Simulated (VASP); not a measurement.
# Al2O3 (R3m) in VASP: a series of runs

The runs below take Al2O3 through single point, with PBEsol.

All numbers are computed with VASP 6.6.1; they aren't measurements. Logs are shortened: lines on timing, memory, paths and dates and some standing lists are left out, and cuts for length are marked.

### 1 The cell of the first run

Symmetry: R3m, No. 160, trigonal system. Conventional cell: a = 3.068 Å, b = 3.068 Å, c = 16.974 Å, α = 90.00°, β = 90.00°, γ = 120.00°. Within 2.6 Å of Al (site symmetry 3m) lie 6 O at 1.99 to 2.01 Å. Al (site symmetry 3m) has 5 O at 1.77 to 1.92 Å within 2.4 Å. Within 2.4 Å of O (site symmetry 3m) lie 3 Al at 1.77 Å. O (site symmetry 3m) has 4 Al at 1.89 to 2.01 Å and 6 O at 2.56 to 2.61 Å within 2.7 Å. O (site symmetry 3m) has 4 Al at 1.92 to 1.99 Å and 6 O at 2.56 to 2.59 Å within 2.6 Å.

### 2 Single point, PBEsol

File INCAR:

```
PREC = Accurate ; ENCUT = 600
EDIFF = 1E-6 ; ISMEAR = 0
SIGMA = 0.05 ; LREAL = False
LASPH = True ; NELM = 120
ALGO = Normal ; ISIF = 2
LWAVE = False ; LCHARG = False
GGA = PS ; NBANDS = 20
GGA_COMPAT = False
```

File KPOINTS:

```
Automatic mesh
0
Gamma
  9 9 9
```

File POSCAR:

```
Al2O3
1.0
    1.5342500000      0.8857996505      5.6580333333
   -1.5342500000      0.8857996505      5.6580333333
    0.0000000000     -1.7715993010      5.6580333333
Al O
2 3
Direct
    0.8070662345      0.8070662345      0.8070662345
    0.3067220637      0.3067220637      0.3067220637
    0.9717869623      0.9717869623      0.9717869623
    0.4178883852      0.4178883852      0.4178883852
    0.1935353343      0.1935353343      0.1935353343
```

Potentials or basis: VASP PAW PBE potentials, release 64 (Al, O).

The run is started by

```console
cat potpaw_PBE.64/Al/POTCAR potpaw_PBE.64/O/POTCAR > POTCAR
mpirun -np 1 vasp_std > vasp.out
```

OUTCAR:

```text
PREC = Accurate
   ENCUT = 600
   EDIFF = 1E-6
   ISMEAR = 0
   LREAL = False
   LASPH = True
   NELM = 120
   ISIF = 2
   GGA = PS

 ion  position               nearest neighbor table
   1  0.807  0.807  0.807-   5 1.99   5 1.99   5 1.99   4 2.01   4 2.01   4 2.01   2 3.33   2 3.33
                             2 3.33   2 3.34   2 3.34   2 3.34
   2  0.307  0.307  0.307-   3 1.77   3 1.77   3 1.77   4 1.89   5 1.92   1 3.33   1 3.33   1 3.33
                             1 3.34   1 3.34   1 3.34
   3  0.972  0.972  0.972-   2 1.77   2 1.77   2 1.77
   4  0.418  0.418  0.418-   2 1.89   1 2.01   1 2.01   1 2.01
   5  0.194  0.194  0.194-   2 1.92   1 1.99   1 1.99   1 1.99

  LATTYP: Found a trigonal (rhomboedric) cell.
 ALAT       =     5.9289042229
 COS(alpha) =     0.8660713811

  Lattice vectors:

 A1 = (   1.5342500000,   0.8857996505,   5.6580333333)
 A2 = (  -1.5342500000,   0.8857996505,   5.6580333333)
 A3 = (   0.0000000000,  -1.7715993010,   5.6580333333)

Analysis of symmetry for initial positions (statically):
=====================================================================
 Subroutine PRICEL returns:
 Original cell was already a primitive cell.

 Routine SETGRP: Setting up the symmetry group for a
 trigonal (rhombohedral) supercell.

 Subroutine GETGRP returns: Found  6 space group operations
 (whereof  6 operations were pure point group operations)
 out of a pool of 12 trial point group operations.

The static configuration has the point symmetry C_3v.

Analysis of symmetry for dynamics (positions and initial velocities):
=====================================================================
 Subroutine PRICEL returns:
 Original cell was already a primitive cell.

 Routine SETGRP: Setting up the symmetry group for a
 trigonal (rhombohedral) supercell.

 Subroutine GETGRP returns: Found  6 space group operations
 (whereof  6 operations were pure point group operations)
 out of a pool of 12 trial point group operations.

The dynamic configuration has the point symmetry C_3v.

 Subroutine INISYM returns: Found  6 space group operations
 (whereof  6 operations are pure point group operations),
 and found     1 'primitive' translations

----------------------------------------------------------------------------------------

                                     Primitive cell

  volume of cell :      46.1369

  direct lattice vectors                    reciprocal lattice vectors
     1.534250000  0.885799650  5.658033333     0.325892130  0.188153909  0.058913286
    -1.534250000  0.885799650  5.658033333    -0.325892130  0.188153909  0.058913286
     0.000000000 -1.771599301  5.658033333     0.000000000 -0.376307818  0.058913286

  length of vectors
     5.928904223  5.928904223  5.928904223     0.380891518  0.380891518  0.380891518

  position of ions in fractional coordinates (direct lattice)
     0.807066234  0.807066234  0.807066234
     0.306722064  0.306722064  0.306722064
     0.971786962  0.971786962  0.971786962
     0.417888385  0.417888385  0.417888385
     0.193535334  0.193535334  0.193535334

  ion indices of the primitive-cell ions
   primitive index   ion index
                 1           1
                 2           2
                 3           3
                 4           4
                 5           5

----------------------------------------------------------------------------------------

 KPOINTS: Automatic mesh

Automatic generation of k-mesh.
 Grid dimensions read from file:
 generate k-points for:    9    9    9

 Generating k-lattice:

  Cartesian coordinates                     Fractional coordinates (reciprocal lattice)
     0.036210237  0.020905990  0.006545921     0.111111111  0.000000000  0.000000000
    -0.036210237  0.020905990  0.006545921     0.000000000  0.111111111  0.000000000
     0.000000000 -0.041811980  0.006545921     0.000000000  0.000000000  0.111111111

  Length of vectors
     0.042321280  0.042321280  0.042321280

  Shift w.r.t. Gamma in fractional coordinates (k-lattice)
     0.000000000  0.000000000  0.000000000

 Subroutine IBZKPT returns following result:
 ===========================================

 Found     85 irreducible k-points:

 Following reciprocal coordinates:
            Coordinates               Weight
  0.000000  0.000000  0.000000      1.000000
  0.111111  0.000000  0.000000      6.000000
  0.222222  0.000000  0.000000      6.000000
  0.333333 -0.000000  0.000000      6.000000
  0.444444  0.000000  0.000000      6.000000
  0.111111  0.111111  0.000000      6.000000
[... 16 lines left out ...]
 -0.333333  0.333333  0.000000      6.000000
  0.444444  0.444444  0.000000      6.000000
 [... further k-points ...]
   k-points           NKPTS =     85   k-points in BZ     NKDIM =     85   number of bands    NBANDS=     20
   number of dos      NEDOS =    301   number of ions     NIONS =      5
   total plane-waves  NPLWV = 110592
   dimension x,y,z NGX =    48 NGY =   48 NGZ =   48
   dimension x,y,z NGXF=    96 NGYF=   96 NGZF=   96
   ions per type =               2   3
   NGX,Y,Z   is equivalent  to a cutoff of  13.46, 13.46, 13.46 a.u.
   NGXF,Y,Z  is equivalent  to a cutoff of  26.92, 26.92, 26.92 a.u.
 SYSTEM =  unknown system
   PREC   = accura    normal or accurate (medium, high low for compatibility)
   ISTART =      0    job   : 0-new  1-cont  2-samecut
   ICHARG =      2    charge: 1-file 2-atom 10-const
   ISPIN  =      1    spin polarized calculation?
   LNONCOLLINEAR =      F non collinear calculations
   LSORBIT =      F    spin-orbit coupling
   LASPH  =      T    aspherical Exc in radial PAW
   ENCUT  =  600.0 eV  44.10 Ry    6.64 a.u.  11.84 11.84 11.84*2*pi/ulx,y,z
   NELM   =    120;   NELMIN=  2; NELMDL= -5     # of ELM steps
   EDIFF  = 0.1E-05   stopping-criterion for ELM
   LREAL  =      F    real-space projection
   EDIFFG = 0.1E-04   stopping-criterion for IOM
   NSW    =      0    number of steps for IOM
   IBRION =     -1    ionic relax: 0-MD 1-quasi-New 2-CG
   NFREE  =      0    steps in history (QN), initial steepest desc. (CG)
   ISIF   =      2    stress and relaxation
   ISYM   =      2    0-nonsym 1-usesym 2-fastsym
   POTIM  = 0.5000    time-step for ionic-motion
   TEBEG  =    0.0;   TEEND  =   0.0 temperature during run
   PSTRESS=    0.0 pullay stress
   NELECT =      24.0000    total number of electrons
   NUPDOWN=      -1.0000    fix difference up-down
   EMIN   =  10.00;   EMAX   =-10.00  energy-range for DOS
   EFERMI =   0.00;   METHOD = LEGACY
   ISMEAR =     0;   SIGMA  =   0.05  broadening in eV -4-tet -1-fermi 0-gaus
   EFERMI_NEDOS =   21; number of points for ismear=-14 and -15
   IALGO  =     38    algorithm
   IMIX   =      4    mixing-type and parameters
     AMIX     =   0.40;   BMIX     =  1.00
     AMIX_MAG =   1.60;   BMIX_MAG =  1.00
  volume/ion in A,a.u.               =       9.23        62.27
  Fermi-wavevector in a.u.,A,eV,Ry     =   1.316626  2.488062 23.585756  1.733504
  Thomas-Fermi vector in A             =   2.446725
   LORBIT       =      0    0 simple, 1 ext, 2 COOP (PROOUT), +10 PAW based schemes
   GGA     = PS    functional components
   LHFCALC =     F    Hartree Fock is set to
   AEXX    =    0.0000 exact exchange contribution
   IVDW    =     0    specifies the selected vdW correction
   LEPSILON=     F    determine dielectric tensor
   LRPA    =     F    only Hartree local field effects (RPA)
 non-spin polarized calculation
 Gauss-broadening in eV      SIGMA  =   0.05
  energy-cutoff  :      600.00
  volume of cell :       46.14
 maximum number of plane-waves:      1556
   NGX = 23   NGY = 23   NGZ = 23

 number of electron      24.0000000 magnetization

 Free energy of the ion-electron system (eV)
  ---------------------------------------------------
  ext. energy  EPLUGINS =         0.00000000
  ---------------------------------------------------
  free energy    TOTEN  =       -38.74562086 eV

  energy without entropy =      -38.74562086  energy(sigma->0) =      -38.74562086

 E-fermi :   6.2509     XC(G=0): -11.4951

 val. band max:        6.0008904824   @ k =   0.0000   0.0000   0.0000
 cond. band min:       9.8142338629   @ k =   0.0000   0.0000   0.0000
 fundamental gap:      3.8133433805
 Fermi energy:         6.2509072858

 k-point     1 :       0.0000    0.0000    0.0000
  band No.  band energies     occupation
      1     -13.5193      2.00000
      2     -11.7444      2.00000
      3     -10.8420      2.00000
      4       0.9457      2.00000
      5       1.7619      2.00000
      6       2.3946      2.00000
[... 12 lines left out ...]
     19      19.2034      0.00000
     20      19.8650      0.00000

 k-point     2 :       0.1111    0.0000    0.0000
  band No.  band energies     occupation
      1     -13.3925      2.00000
      2     -11.6945      2.00000
      3     -10.7965      2.00000
      4       0.6593      2.00000
      5       1.5932      2.00000
      6       2.3084      2.00000
[... 12 lines left out ...]
     19      19.5348      0.00000
     20      19.8804      0.00000

 k-point     3 :       0.2222    0.0000    0.0000
  band No.  band energies     occupation
      1     -13.0402      2.00000
      2     -11.5598      2.00000
      3     -10.7050      2.00000
      4       0.0140      2.00000
      5       1.1023      2.00000
      6       2.0918      2.00000
[... 12 lines left out ...]
     19      19.2750      0.00000
     20      20.1952      0.00000

 k-point     4 :       0.3333   -0.0000    0.0000
  band No.  band energies     occupation
      1     -12.5594      2.00000
      2     -11.3864      2.00000
      3     -10.6733      2.00000
      4      -0.6881      2.00000
      5       0.5577      2.00000
      6       1.4678      2.00000
[... 429 lines left out ...]
 k-point    23 :      -0.3333    0.3333    0.0000
  band No.  band energies     occupation
      1     -11.8792      2.00000
      2     -11.0100      2.00000
      3     -10.9301      2.00000
      4      -0.4513      2.00000
      5      -0.2528      2.00000
      6       0.6504      2.00000
[... 12 lines left out ...]
     19      19.6325      0.00000
     20      19.9752      0.00000

 k-point    24 :       0.4444    0.4444    0.0000
  band No.  band energies     occupation
      1     -12.1119      2.00000
      2     -11.3301      2.00000
      3     -10.7230      2.00000
      4      -1.0403      2.00000
      5      -0.0072      2.00000
      6       1.0642      2.00000
[... 12 lines left out ...]
     19      18.9096      0.00000
     20      20.6394      0.00000

 [... further k-points ...]

------------------------ aborting loop because EDIFF is reached ----------------------------------------

  FORCE on cell =-STRESS in cart. coord.  units (eV):
  Direction    XX          YY          ZZ          XY          YZ          ZX
  --------------------------------------------------------------------------------------
  -------------------------------------------------------------------------------------
  Total       -2.3334496     -2.3334496      1.2812951      0.0000000      0.0000000      0.0000000
  in kB      -81.0327590    -81.0327590     44.4950138      0.0000000      0.0000000      0.0000000
  external PRESSURE =     -39.1901681 kB  Pullay stress =       0.0000000 kB

 VOLUME and BASIS-vectors are now :
 -----------------------------------------------------------------------------
  energy-cutoff  :      600.00
  volume of cell :       46.14
      direct lattice vectors                 reciprocal lattice vectors
     1.534250000  0.885799650  5.658033333     0.325892130  0.188153909  0.058913286
    -1.534250000  0.885799650  5.658033333    -0.325892130  0.188153909  0.058913286
     0.000000000 -1.771599301  5.658033333     0.000000000 -0.376307818  0.058913286

 POSITION                                       TOTAL-FORCE (eV/Angst)
 -----------------------------------------------------------------------------------
      0.00000      0.00000     13.69922         0.000000     -0.000000      0.152345
      0.00000      0.00000      5.20633         0.000000     -0.000000     -0.111910
      0.00000      0.00000     16.49521         0.000000     -0.000000     -0.019916
      0.00000      0.00000      7.09328         0.000000      0.000000      0.214138
      0.00000      0.00000      3.28509         0.000000      0.000000     -0.234657
 -----------------------------------------------------------------------------------
    total drift:                                0.000000     -0.000000      0.000313

  FREE ENERGIE OF THE ION-ELECTRON SYSTEM (eV)
  ---------------------------------------------------
  free  energy   TOTEN  =       -38.7456208636 eV

  energy  without entropy=      -38.7456208636  energy(sigma->0) =      -38.74562086
```

Run time: 4.9 min. Hardware: 1 thread of Intel Xeon 8259CL, shared host; peak memory 0.34 GiB.

What came out:

- Free energy: -38.7456 eV
- Pressure: -3.9 GPa
- Largest force: 0.235 eV/Å
- Band gap on the k mesh: 3.81 eV

Forces in eV/Å, atoms in the order of the input:
```
Al   0.000  0.000  0.152
Al   0.000  0.000 -0.112
O    0.000  0.000 -0.020
O    0.000  0.000  0.214
O    0.000  0.000 -0.235
```

Levels at points of the mesh, in eV from the valence-band top:
```
           k point  band 10  band 11  band 12  band 13  band 14  band 15
(0.00, 0.00, 0.00)    -1.20    -1.20     0.00     3.81     7.27     7.49
```

Caveat: the cell stands under tension; the PAW data sets were made with another functional, which shifts forces and pressure a little; an odd mesh through Γ misses points on the zone boundary, where band edges can lie.

### 3 Single point, PBEsol

This run uses another cell than the first one, of 9.35 Å³/atom.

File INCAR:

```
SYSTEM = Al2O3
  PREC = Accurate
  ENCUT = 600
  EDIFF = 1E-6
  ISMEAR = 0
  SIGMA = 0.05
  LREAL = .FALSE.
  LASPH = .TRUE.
  NELM = 120
  ALGO = Normal
  ISIF = 2
  LWAVE = .FALSE.
  LCHARG = .TRUE.
  GGA = PS
  LELF = .TRUE.
  LVHAR = .TRUE.
  NBANDS = 20
  GGA_COMPAT = .FALSE.
```

File KPOINTS:

```
Automatic mesh
0
G
  9 9 9
  0 0 0
```

Edit POSCAR of step 2 so:

```diff
@@ -2,5 +2,5 @@
 1.0
-    1.5342500000      0.8857996505      5.6580333333
-   -1.5342500000      0.8857996505      5.6580333333
-    0.0000000000     -1.7715993010      5.6580333333
+    1.5606500000      0.9010416976      5.5425666667
+   -1.5606500000      0.9010416976      5.5425666667
+    0.0000000000     -1.8020833952      5.5425666667
 Al O
```

Potentials or basis: VASP PAW PBE potentials, release 64 (Al, O).

The run is started by

```console
cat potpaw_PBE.64/Al/POTCAR potpaw_PBE.64/O/POTCAR > POTCAR
mpirun -np 1 vasp_std > vasp.out
```

It took 5.5 min on 1 thread of Intel Xeon 8259CL, shared host; peak memory 0.34 GiB.

The run converged. Its results:

```
Free energy            : -38.5929 eV
Pressure               : -6.7 GPa
Largest force          : 0.535 eV/Å
Band gap on the k mesh : 3.56 eV
```

Forces in eV/Å, atoms in the order of the input:
```
Al   0.000  0.000  0.326
Al   0.000  0.000 -0.230
O    0.000  0.000 -0.062
O    0.000  0.000  0.500
O    0.000  0.000 -0.535
```

Stress tensor (GPa, compression positive):
```
-14.69   0.00   0.00
  0.00 -14.69   0.00
  0.00   0.00   9.14
```

Levels at points of the mesh, in eV from the valence-band top:
```csv
k point,band 9,band 10,band 11,band 12,band 13,band 14,band 15,band 16
"(0.00, 0.00, 0.00)",-2.28,-1.31,-1.31,0.00,3.56,7.13,7.38,11.53
```

Caveat: the cell stands under tension; the PAW data sets were made with another functional, which shifts forces and pressure a little; an odd mesh through Γ misses points on the zone boundary, where band edges can lie.
